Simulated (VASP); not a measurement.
A run of VASP 6.6.1:

The input INCAR:

```
ALGO = Normal
EDIFF = 1E-6
ENCUT = 600
GGA = PS
GGA_COMPAT = False
ISIF = 2
ISMEAR = 0
LASPH = True
LCHARG = False
LREAL = False
LWAVE = False
NBANDS = 11
NELM = 120
PREC = Accurate
SIGMA = 0.02
```

The input KPOINTS:

```
k-points
0
Gamma
  6 6 6
```

File POSCAR:

```
MgS
1.0
    0.0000000000      2.7974445212      2.8545522607
    2.7974445212      0.0000000000      2.8545522607
    2.7974445212      2.7974445212      0.0000000000
Mg S
1 1
Direct
    0.0000000000      0.0000000000      0.0000000000
    0.2500000000      0.2500000000      0.2500000000
```

Potentials or basis: VASP PAW PBE potentials, release 64 (Mg, S).

The run is started by

```sh
$ cat potpaw_PBE.64/Mg/POTCAR potpaw_PBE.64/S/POTCAR > POTCAR
$ mpirun -np 1 vasp_std > vasp.out
```

Hardware: 1 thread of Intel Xeon 8481C (shared host).

Task: How long does it take, and how much memory?

Result: Wall time 11 s on 1 thread of Intel Xeon 8481C, on a shared host, peak memory 0.18 GiB. Counts: scf iterations 12, k points 30.
